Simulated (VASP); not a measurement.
# Fe (Im-3m) in VASP: a series of runs

Runs on Fe. Level: PBE. Tasks: single point.

Program: VASP 6.6.1. These are calculated values, not measurements. Logs are shortened: lines on timing, memory, paths and dates and some standing lists are left out, and cuts for length are marked.

## (1) The cell of the first run

The structure is cubic, space group Im-3m (No. 229). Conventional cell: a = 2.831 Å, b = 2.831 Å, c = 2.831 Å, α = 90.00°, β = 90.00°, γ = 90.00°. Fe (site symmetry m-3m) has 14 Fe at 2.45 to 2.83 Å within 3.2 Å.

## (2) Single point, PBE

The input, INCAR:

```
SYSTEM = Fe
PREC     = Accurate       ! precision mode
ENCUT    = 520            ! plane-wave cutoff, eV
EDIFF    = 1E-7           ! SCF threshold, eV
ISMEAR   = 0              ! smearing method
SIGMA    = 0.05           ! smearing width, eV
LREAL    = .FALSE.        ! projectors in reciprocal space
LASPH    = .TRUE.         ! aspherical terms in the spheres
NELM     = 100            ! most SCF steps
ALGO     = Normal         ! electronic algorithm
ISIF     = 2              ! what is computed and relaxed
LWAVE    = .FALSE.        ! write WAVECAR
LCHARG   = .FALSE.        ! write CHGCAR
GGA      = PE             ! functional
NBANDS   = 10             ! bands
```

The input, KPOINTS:

```
regular mesh
0
G
  22 22 22
  0 0 0
```

The input, POSCAR:

```
Fe
1.0
   -1.4155932731      1.4155932731      1.4155932731
    1.4155932731     -1.4155932731      1.4155932731
    1.4155932731      1.4155932731     -1.4155932731
Fe
1
Direct
    0.0000000000      0.0000000000      0.0000000000
```

Potentials or basis: VASP PAW PBE potentials, release 64 (Fe).

Run with:

```console
cat potpaw_PBE.64/Fe/POTCAR > POTCAR
mpirun -np 1 vasp_std > vasp.out
```

OUTCAR:

```text
SYSTEM = Fe
   PREC = Accurate
   ENCUT = 520
   EDIFF = 1E-7
   ISMEAR = 0
   LREAL = .FALSE.
   LASPH = .TRUE.
   NELM = 100
   ISIF = 2
   GGA = PE

 ion  position               nearest neighbor table
   1  0.000  0.000  0.000-

  LATTYP: Found a body centered cubic cell.
 ALAT       =     2.8311865462

  Lattice vectors:

 A1 = (  -1.4155932731,   1.4155932731,   1.4155932731)
 A2 = (   1.4155932731,  -1.4155932731,   1.4155932731)
 A3 = (   1.4155932731,   1.4155932731,  -1.4155932731)

Analysis of symmetry for initial positions (statically):
=====================================================================
 Subroutine PRICEL returns:
 Original cell was already a primitive cell.

 Routine SETGRP: Setting up the symmetry group for a
 body centered cubic supercell.

 Subroutine GETGRP returns: Found 48 space group operations
 (whereof 48 operations were pure point group operations)
 out of a pool of 48 trial point group operations.

The static configuration has the point symmetry O_h .

Analysis of symmetry for dynamics (positions and initial velocities):
=====================================================================
 Subroutine PRICEL returns:
 Original cell was already a primitive cell.

 Routine SETGRP: Setting up the symmetry group for a
 body centered cubic supercell.

 Subroutine GETGRP returns: Found 48 space group operations
 (whereof 48 operations were pure point group operations)
 out of a pool of 48 trial point group operations.

The dynamic configuration has the point symmetry O_h .

 Subroutine INISYM returns: Found 48 space group operations
 (whereof 48 operations are pure point group operations),
 and found     1 'primitive' translations

----------------------------------------------------------------------------------------

                                     Primitive cell

  volume of cell :      11.3469

  direct lattice vectors                    reciprocal lattice vectors
    -1.415593273  1.415593273  1.415593273     0.000000000  0.353208799  0.353208799
     1.415593273 -1.415593273  1.415593273     0.353208799  0.000000000  0.353208799
     1.415593273  1.415593273 -1.415593273     0.353208799  0.353208799  0.000000000

  length of vectors
     2.451879472  2.451879472  2.451879472     0.499512674  0.499512674  0.499512674

[... 75 lines left out ...]
   LASPH  =      T    aspherical Exc in radial PAW
   ENCUT  =  520.0 eV  38.22 Ry    6.18 a.u.   4.56  4.56  4.56*2*pi/ulx,y,z
   NELM   =    100;   NELMIN=  2; NELMDL= -5     # of ELM steps
   EDIFF  = 0.1E-06   stopping-criterion for ELM
   LREAL  =      F    real-space projection
   EDIFFG = 0.1E-05   stopping-criterion for IOM
   NSW    =      0    number of steps for IOM
   IBRION =     -1    ionic relax: 0-MD 1-quasi-New 2-CG
   NFREE  =      0    steps in history (QN), initial steepest desc. (CG)
   ISIF   =      2    stress and relaxation
   ISYM   =      2    0-nonsym 1-usesym 2-fastsym
   POTIM  = 0.5000    time-step for ionic-motion
   TEBEG  =    0.0;   TEEND  =   0.0 temperature during run
   PSTRESS=    0.0 pullay stress
   NELECT =       8.0000    total number of electrons
   NUPDOWN=      -1.0000    fix difference up-down
   EMIN   =  10.00;   EMAX   =-10.00  energy-range for DOS
   EFERMI =   0.00;   METHOD = LEGACY
   ISMEAR =     0;   SIGMA  =   0.05  broadening in eV -4-tet -1-fermi 0-gaus
   EFERMI_NEDOS =   21; number of points for ismear=-14 and -15
   IALGO  =     38    algorithm
   IMIX   =      4    mixing-type and parameters
     AMIX     =   0.40;   BMIX     =  1.00
     AMIX_MAG =   1.60;   BMIX_MAG =  1.00
  volume/ion in A,a.u.               =      11.35        76.57
  Fermi-wavevector in a.u.,A,eV,Ry     =   1.457068  2.753458 28.885791  2.123046
  Thomas-Fermi vector in A             =   2.573912
   LORBIT       =      0    0 simple, 1 ext, 2 COOP (PROOUT), +10 PAW based schemes
   GGA     = PE    functional components
   LHFCALC =     F    Hartree Fock is set to
   AEXX    =    0.0000 exact exchange contribution
   IVDW    =     0    specifies the selected vdW correction
   LEPSILON=     F    determine dielectric tensor
   LRPA    =     F    only Hartree local field effects (RPA)
 non-spin polarized calculation
 Gauss-broadening in eV      SIGMA  =   0.05
  energy-cutoff  :      520.00
  volume of cell :       11.35
 maximum number of plane-waves:       321
   NGX =  9   NGY =  9   NGZ =  9

 number of electron       8.0000009 magnetization

 Free energy of the ion-electron system (eV)
  ---------------------------------------------------
  ext. energy  EPLUGINS =         0.00000000
  ---------------------------------------------------
  free energy    TOTEN  =        -7.71287429 eV

  energy without entropy =       -7.70830323  energy(sigma->0) =       -7.71058876

 E-fermi :   5.8886     XC(G=0): -13.1693

 val. band max:        5.8862212336   @ k =   0.1364   0.0455   0.0000
 cond. band min:       5.8903690779   @ k =   0.1818   0.0455   0.0455
 fundamental gap:      0.0041478443
 Fermi energy:         5.8886268946

 k-point     1 :       0.0000    0.0000    0.0000
  band No.  band energies     occupation
      1      -2.5411      2.00000
      2       4.2826      2.00000
      3       4.2826      2.00000
      4       4.2826      2.00000
      5       5.8437      1.79576
      6       5.8437      1.79574
      7      30.7586      0.00000
      8      30.7586      0.00000
      9      30.7586      0.00000
     10      36.0057      0.00000
[... 287 lines left out ...]
 k-point    24 :       0.1364    0.0909    0.0000
  band No.  band energies     occupation
      1      -1.0012      2.00000
      2       3.9296      2.00000
      3       4.0396      2.00000
      4       5.1809      2.00000
      5       5.5341      2.00000
      6       5.9320      0.21961
      7      25.0151      0.00000
      8      26.6964      0.00000
      9      30.7859      0.00000
     10      31.2517      0.00000

 [... further k-points ...]
[... 5 lines left out ...]
  --------------------------------------------------------------------------------------
  -------------------------------------------------------------------------------------
  Total       -1.2730791     -1.2730791     -1.2730791     -0.0000000      0.0000000      0.0000000
  in kB     -179.7589416   -179.7589416   -179.7589416     -0.0000000      0.0000000      0.0000000
  external PRESSURE =    -179.7589416 kB  Pullay stress =       0.0000000 kB

 VOLUME and BASIS-vectors are now :
 -----------------------------------------------------------------------------
  energy-cutoff  :      520.00
  volume of cell :       11.35
      direct lattice vectors                 reciprocal lattice vectors
    -1.415593273  1.415593273  1.415593273     0.000000000  0.353208799  0.353208799
     1.415593273 -1.415593273  1.415593273     0.353208799  0.000000000  0.353208799
     1.415593273  1.415593273 -1.415593273     0.353208799  0.353208799  0.000000000

 POSITION                                       TOTAL-FORCE (eV/Angst)
 -----------------------------------------------------------------------------------
      0.00000      0.00000      0.00000         0.000000      0.000000      0.000000
 -----------------------------------------------------------------------------------
    total drift:                                0.000000      0.000000      0.000000

  FREE ENERGIE OF THE ION-ELECTRON SYSTEM (eV)
  ---------------------------------------------------
  free  energy   TOTEN  =        -7.7128742856 eV

  energy  without entropy=       -7.7083032276  energy(sigma->0) =       -7.71058876
```

Run time: 20 s. Hardware: 1 thread of Intel Xeon Platinum 8559C (Emerald Rapids), shared host; peak memory 0.14 GiB.

What came out:

| Item | Value |
| --- | --- |
| Free energy | -7.7129 eV |
| Pressure | -18.0 GPa |
| Band gap on the k mesh | zero (band 4 reaches 6.80 eV, above the bottom of band 5 at 4.93 eV) |

Caveat: the run has no spin polarisation. Spin polarisation is off, so any magnetic state and its effect on volume and gap are missing.

## (3) Single point, PBE, collinear spin, ferromagnetic start

This run uses another cell than the first one: it holds 2 atoms, not 1.

The input, INCAR:

```
SYSTEM = Fe
  PREC = Accurate
  ENCUT = 520
  EDIFF = 1E-7
  ISMEAR = 0
  SIGMA = 0.05
  LREAL = .FALSE.
  LASPH = .TRUE.
  NELM = 150
  ALGO = Fast
  ISIF = 2
  LWAVE = .FALSE.
  LCHARG = .FALSE.
  ISPIN = 2
  MAGMOM = 2.5 2.5
  LORBIT = 11
  LMAXMIX = 4
  GGA = PE
  NBANDS = 19
```

The input, KPOINTS:

```
Automatic mesh
0
G
  12 12 12
  0 0 0
```

The input, POSCAR:

```
Fe
1.0
    2.8311865462      0.0000000000      0.0000000000
    0.0000000000      2.8311865462      0.0000000000
    0.0000000000      0.0000000000      2.8311865462
Fe
2
Direct
    0.0000000000      0.0000000000      0.0000000000
    0.5000000000      0.5000000000      0.5000000000
```

Potentials or basis: VASP PAW PBE potentials, release 64 (Fe).

Run with:

```console
cat potpaw_PBE.64/Fe/POTCAR > POTCAR
mpirun -np 1 vasp_std > vasp.out
```

Wall time 45 s (1 thread of Intel Xeon Platinum 8559C (Emerald Rapids), shared host); peak memory 0.18 GiB.

It converged, with:

- Free energy: -16.4872 eV
- Pressure: -0.6 GPa
- Net moment: 4.32 μB per cell
- Site moments: Fe +2.16 μB
- Valence electrons inside the program's atomic spheres: Fe 7.27

Levels at points of the mesh, in eV from the Fermi level:
Spin up:
```tsv
k point	band 7	band 8	band 9	band 10	band 11	band 12	band 13	band 14
(0.00, 0.00, 0.00)	-1.10	-1.10	0.11	0.11	0.11	9.94	9.94	9.94
(0.50, 0.00, 0.00)	-1.86	-1.86	-1.12	-1.12	0.21	0.21	17.10	17.10
(0.50, 0.50, 0.00)	-0.91	-0.91	0.38	0.38	0.51	0.51	7.36	7.36
(0.50, 0.50, 0.50)	-0.88	-0.88	-0.88	-0.88	8.64	8.64	8.64	8.64
```
Spin down:
```csv
k point,band 3,band 4,band 5,band 6,band 7,band 8,band 9,band 10
"(0.00, 0.00, 0.00)",-3.06,-0.43,-0.43,-0.43,1.63,1.63,2.26,2.26
"(0.50, 0.00, 0.00)",-0.80,-0.80,-0.05,-0.05,-0.05,-0.05,0.88,0.88
"(0.50, 0.50, 0.00)",-1.71,-1.71,0.61,0.61,1.48,1.48,1.89,1.89
"(0.50, 0.50, 0.50)",-1.87,-1.87,-1.87,-1.87,1.93,1.93,1.93,1.93
```

## (4) Single point, PBE, collinear spin, antiferromagnetic start

This run uses another cell than the first one: it holds 2 atoms, not 1.

The input, INCAR:

```
PREC     = Accurate       # precision mode
ENCUT    = 520            # plane-wave cutoff, eV
EDIFF    = 1E-6           # SCF threshold, eV
ISMEAR   = 0              # smearing method
SIGMA    = 0.05           # smearing width, eV
LREAL    = False          # projectors in reciprocal space
LASPH    = True           # aspherical terms in the spheres
NELM     = 150            # most SCF steps
ALGO     = Normal         # electronic algorithm
ISIF     = 2              # what is computed and relaxed
LWAVE    = False          # write WAVECAR
LCHARG   = True           # write CHGCAR
ISPIN    = 2              # spin polarisation
MAGMOM   = 2.5 -2.5       # initial moments
LORBIT   = 11             # projections on sites
LMAXMIX  = 4              # l up to which the mixer works
GGA      = PE             # functional
LELF     = True           # ELF
LVHAR    = True         
NBANDS   = 19             # bands
```

The input, KPOINTS:

```
Automatic mesh
0
Gamma
  12 12 12
```

POSCAR is that of step 3.

Run with:

```console
cat potpaw_PBE.64/Fe/POTCAR > POTCAR
mpirun -np 1 vasp_std > vasp.out
```

Run time: 42 s. Hardware: 1 thread of Intel Xeon Platinum 8559C (Emerald Rapids), shared host; peak memory 0.18 GiB.

The run converged. Its results:

- Free energy: -15.5916 eV
- Pressure: -6.4 GPa
- Band gap on the k mesh: zero (filled and empty bands overlap)
- Net moment: 0.00 μB per cell
- Site moments: Fe +1.49, -1.49 μB
- Valence electrons inside the program's atomic spheres: Fe 7.27

Levels at points of the mesh, in eV from the Fermi level:
Spin up:
```tsv
k point	band 6	band 7	band 8	band 9	band 10	band 11
(0.00, 0.00, 0.00)	-1.80	0.08	0.08	1.00	1.00	1.00
(0.50, 0.00, 0.00)	-1.36	-1.02	-0.72	-0.72	0.16	0.22
(0.50, 0.50, 0.00)	-0.55	0.34	0.34	0.44	1.16	1.23
(0.50, 0.50, 0.50)	-2.43	-0.81	-0.81	1.20	1.20	8.73
```
Spin down:
```csv
k point,band 4,band 5,band 6,band 7,band 8,band 9,band 10,band 11,band 12,band 13
"(0.00, 0.00, 0.00)",-1.80,-1.80,-1.80,0.08,0.08,1.00,1.00,1.00,9.85,9.85
"(0.50, 0.00, 0.00)",-1.79,-1.79,-1.36,-1.02,-0.72,-0.72,0.16,0.22,1.88,17.11
"(0.50, 0.50, 0.00)",-2.92,-0.84,-0.55,0.34,0.34,0.44,1.16,1.23,1.23,7.72
"(0.50, 0.50, 0.50)",-2.43,-2.43,-2.43,-0.81,-0.81,1.20,1.20,8.73,8.73,8.73
```

## (5) Single point, PBE, collinear spin, ferromagnetic start

The input, INCAR:

```
PREC = Accurate
ENCUT = 520
EDIFF = 1E-6
ISMEAR = 0
SIGMA = 0.05
LREAL = F
LASPH = T
NELM = 150
ALGO = Normal
ISIF = 2
LWAVE = F
LCHARG = F
ISPIN = 2
MAGMOM = 2.41
LORBIT = 11
LMAXMIX = 4
GGA = PE
NBANDS = 14
```

The input, KPOINTS:

```
Automatic mesh
0
Gamma
  22 22 22
```

The input, POSCAR:

```
Fe
1.0
   -1.4155932731      1.4155932731      1.4155932731
    1.4155932731     -1.4155932731      1.4155932731
    1.4155932731      1.4155932731     -1.4155932731
Fe
1
Direct
    0.0000000000      0.0000000000      0.0000000000
```

Potentials or basis: VASP PAW PBE potentials, release 64 (Fe).

Run with:

```console
cat potpaw_PBE.64/Fe/POTCAR > POTCAR
mpirun -np 1 vasp_std > vasp.out
```

OUTCAR:

```text
PREC = Accurate
   ENCUT = 520
   EDIFF = 1E-6
   ISMEAR = 0
   LREAL = F
   LASPH = T
   NELM = 150
   ISIF = 2
   ISPIN = 2
   LORBIT = 11
   GGA = PE

 ion  position               nearest neighbor table
   1  0.000  0.000  0.000-

  LATTYP: Found a body centered cubic cell.
 ALAT       =     2.8311865462

  Lattice vectors:

 A1 = (  -1.4155932731,   1.4155932731,   1.4155932731)
 A2 = (   1.4155932731,  -1.4155932731,   1.4155932731)
[... 1024 lines left out ...]
  -------------------------------------------------------------------------------------
  Total       -0.0400308     -0.0400308     -0.0400308      0.0000000     -0.0000000      0.0000000
  in kB       -5.6523485     -5.6523485     -5.6523485      0.0000000     -0.0000000      0.0000000
  external PRESSURE =      -5.6523485 kB  Pullay stress =       0.0000000 kB

 VOLUME and BASIS-vectors are now :
 -----------------------------------------------------------------------------
  energy-cutoff  :      520.00
  volume of cell :       11.35
      direct lattice vectors                 reciprocal lattice vectors
    -1.415593273  1.415593273  1.415593273     0.000000000  0.353208799  0.353208799
     1.415593273 -1.415593273  1.415593273     0.353208799  0.000000000  0.353208799
     1.415593273  1.415593273 -1.415593273     0.353208799  0.353208799  0.000000000

 POSITION                                       TOTAL-FORCE (eV/Angst)
 -----------------------------------------------------------------------------------
      0.00000      0.00000      0.00000         0.000000     -0.000000      0.000000
 -----------------------------------------------------------------------------------
    total drift:                                0.000000      0.000000      0.000000

  FREE ENERGIE OF THE ION-ELECTRON SYSTEM (eV)
  ---------------------------------------------------
  free  energy   TOTEN  =        -8.2432791644 eV

  energy  without entropy=       -8.2422082706  energy(sigma->0) =       -8.24274372

 total charge

# of ion       s       p       d       tot
------------------------------------------
    1        0.488   0.542   6.240   7.270

 magnetization (x)

# of ion       s       p       d       tot
------------------------------------------
    1       -0.013  -0.054   2.239   2.173
```

OSZICAR:

```text
N       E                     dE             d eps       ncg     rms          rms(c)
DAV:   1     0.214105827457E+02    0.21411E+02   -0.38356E+03 20106   0.697E+02
DAV:   2    -0.833799755654E+01   -0.29749E+02   -0.27458E+02 20042   0.128E+02
DAV:   3    -0.925488933897E+01   -0.91689E+00   -0.90821E+00 22202   0.232E+01
DAV:   4    -0.925787448688E+01   -0.29851E-02   -0.29849E-02 21236   0.120E+00
DAV:   5    -0.925788837551E+01   -0.13889E-04   -0.13887E-04 22478   0.839E-02    0.114E+01
DAV:   6    -0.832819439533E+01    0.92969E+00   -0.10326E+01 23306   0.372E+01    0.549E+00
DAV:   7    -0.825708038056E+01    0.71114E-01   -0.67018E-01 22796   0.913E+00    0.331E+00
DAV:   8    -0.825048494861E+01    0.65954E-02   -0.90534E-03 22080   0.548E-01    0.141E+00
DAV:   9    -0.824318281823E+01    0.73021E-02   -0.69870E-03 24864   0.403E-01    0.340E-01
DAV:  10    -0.824328613281E+01   -0.10331E-03   -0.12143E-03 20856   0.294E-01    0.126E-01
DAV:  11    -0.824327886226E+01    0.72705E-05   -0.12682E-04 21782   0.107E-01    0.460E-02
DAV:  12    -0.824327916441E+01   -0.30215E-06   -0.51151E-06 21752   0.262E-02
   1 F= -.82432792E+01 E0= -.82427437E+01  d E =-.107089E-02  mag=     2.1766
```

Run time: 62 s. Hardware: 1 thread of Intel Xeon Platinum 8559C (Emerald Rapids), shared host; peak memory 0.18 GiB.

What came out:

* Free energy: -8.2433 eV
* Pressure: -0.6 GPa
* Net moment: 2.18 μB per cell
* Site moments: Fe +2.17 μB
* Valence electrons inside the program's atomic spheres: Fe 7.27

Levels at points of the mesh, in eV from the Fermi level:
Spin up:
| k point | band 2 | band 3 | band 4 | band 5 | band 6 | band 7 | band 8 | band 9 |
| --- | --- | --- | --- | --- | --- | --- | --- | --- |
| (0.00, 0.00, 0.00) | -2.28 | -2.28 | -2.28 | -1.08 | -1.08 | 25.05 | 25.05 | 25.05 |
| (0.50, 0.00, 0.00) | -3.37 | -1.01 | -0.89 | 0.41 | 0.53 | 7.38 | 18.39 | 20.26 |
| (0.50, 0.50, 0.50) | -4.84 | 0.14 | 0.14 | 0.14 | 9.96 | 9.96 | 9.96 | 15.67 |
Spin down:
| k point | band 1 | band 2 | band 3 | band 4 | band 5 | band 6 |
| --- | --- | --- | --- | --- | --- | --- |
| (0.00, 0.00, 0.00) | -8.26 | -0.40 | -0.40 | -0.40 | 1.67 | 1.67 |
| (0.50, 0.00, 0.00) | -3.64 | -1.68 | 0.64 | 1.52 | 1.92 | 2.60 |
| (0.50, 0.50, 0.50) | -3.02 | -3.02 | 2.30 | 2.30 | 2.30 | 10.23 |

## (6) The runs side by side

```tsv
spin	cell	k mesh	gap on the mesh (eV)	pressure (GPa)	moment (μB)
off	a = 2.452 Å, angles 109.5°, 1 atom	22 × 22 × 22	none	-18.0	-
collinear, ferromagnetic start	a = 2.831 Å, 2 atoms	12 × 12 × 12	none	-0.6	4.32
collinear, antiferromagnetic start	a = 2.831 Å, 2 atoms	12 × 12 × 12	none	-6.4	0.00
collinear, ferromagnetic start	a = 2.452 Å, angles 109.5°, 1 atom	22 × 22 × 22	none	-0.6	2.18
```

Alike in all rows: task single point; level PBE; potentials or basis VASP PAW PBE potentials, release 64 (Fe); cutoff (eV) 520; smearing gaussian 0.05 eV.

Total energies depend on the potentials used, so only differences within one code and one set of settings carry meaning.
